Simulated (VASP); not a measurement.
RbPrSn: single point with PBE

RbPrSn:

```
Rb Pr Sn
1.0
     7.02726    0.00000    0.00000
     0.00000    4.11823    0.00000
     0.00000    0.00000    4.88514
Rb Pr Sn
1 1 1
Direct
  0.50000 0.00000 0.00000
  0.00000 0.00000 0.50000
  0.00000 0.50000 0.00000
```

The cell was generated, and may not be a known phase.

- Program: VASP 6.6.1
- Task: single point
- Functional: PBE
- Potentials or basis: VASP PAW PBE potentials, release 64 (Rb_sv, Pr_3, Sn_d), 4f in core
- Cutoff: 500 eV
- k mesh: 4 × 4 × 4
- Occupations: gaussian, width 0.1 eV
- Spin: no spin polarisation
- Dipole correction: no
- Further INCAR settings: ALGO = Normal; EDIFF = 1e-06; NBANDS = 24

```json
{
 "Pressure": "0.1 GPa",
 "Band gap on the k mesh": "zero (bands 17 and 18 overlap by 1.17 eV)"
}
```

Stress tensor (GPa, compression positive):
```
0.00 0.00 0.00
0.00 0.10 0.00
0.00 0.00 0.09
```

Levels at points of the mesh, in eV from the Fermi level:
| k point | band 13 | band 14 | band 15 | band 16 | band 17 | band 18 | band 19 | band 20 | band 21 | band 22 |
| --- | --- | --- | --- | --- | --- | --- | --- | --- | --- | --- |
| (0.00, 0.00, 0.00) | -12.23 | -7.23 | -1.13 | -0.80 | -0.09 | 0.81 | 1.08 | 2.27 | 2.27 | 2.28 |
| (0.50, 0.00, 0.00) | -12.23 | -7.13 | -1.92 | -0.13 | 0.58 | 0.75 | 1.25 | 1.31 | 2.14 | 2.28 |
| (0.00, 0.50, 0.00) | -12.27 | -5.80 | -2.79 | -1.56 | -1.32 | 0.19 | 1.52 | 2.18 | 2.88 | 3.27 |
| (0.50, 0.50, 0.00) | -12.28 | -5.84 | -2.60 | -1.55 | -1.26 | 1.03 | 1.19 | 1.75 | 3.13 | 3.14 |
| (0.00, 0.00, 0.50) | -12.23 | -6.29 | -2.62 | -1.26 | -0.12 | 0.09 | 1.46 | 1.69 | 1.84 | 2.44 |
| (0.50, 0.00, 0.50) | -12.23 | -6.19 | -2.61 | -1.87 | -0.16 | 0.38 | 0.70 | 1.82 | 2.34 | 2.36 |
| (0.00, 0.50, 0.50) | -12.27 | -6.39 | -1.08 | -0.39 | 0.01 | 0.34 | 0.87 | 0.87 | 2.30 | 2.52 |
| (0.50, 0.50, 0.50) | -12.27 | -6.42 | -0.83 | -0.17 | -0.11 | 0.34 | 0.36 | 0.82 | 2.48 | 2.99 |

Wall time 65 s on 1 thread of Intel(R) Xeon(R) Platinum 8259CL CPU @ 2.50GHz (Skylake/Cascade Lake) (shared host), peak memory 0.3 GiB.

Caveat: the k points lie up to 0.38 Å⁻¹ apart, too coarse for converged energies and pressures of a metal; spin-orbit coupling is left out, which moves the levels of the heavy elements; the 4f electrons are frozen in the core, so they carry no moment and show no levels. Spin polarisation is off, so any magnetic state and its effect on volume and gap are missing.
